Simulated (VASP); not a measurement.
A run of VASP 6.6.1 is set up as follows.

Contents of INCAR:

```
SYSTEM = Cd
PREC = Accurate
ENCUT = 520
EDIFF = 1E-7
ISMEAR = 0
SIGMA = 0.02
LREAL = .FALSE.
LASPH = .TRUE.
NELM = 80
ALGO = Normal
ISIF = 2
LWAVE = .FALSE.
LCHARG = .FALSE.
GGA = PE
NBANDS = 12
```

Contents of KPOINTS:

```
regular mesh
0
G
  8 8 4
  0 0 0
```

Contents of POSCAR:

```
Cd
1.0
    3.7446235939      0.0000000000      0.0000000000
    1.8705237432      3.2578380225      0.0000000000
    0.0097083427      2.0787037575      9.5378658121
Cd
1
Direct
    0.5000000000      0.0000000000      0.0000000000
```

Potentials or basis: VASP PAW PBE potentials, release 64 (Cd).

Launch:

```bash
$ cat potpaw_PBE.64/Cd/POTCAR > POTCAR
$ mpirun -np 1 vasp_std > vasp.out
```

(1) Estimate the pressure.

(2) What does it give for the band gap on the k mesh?

## Answers

(1) -0.3 GPa.

(2) 0.97 eV (least direct gap 1.44 eV).

Caveat: the cell differs from its parent crystal (Hg replaced by Cd, lengths x 1.055, strained).

The PBE single point behind this needed 2.3 min on one MPI rank of Intel Xeon Platinum 8259CL (Skylake/Cascade Lake). The host was shared with other jobs.
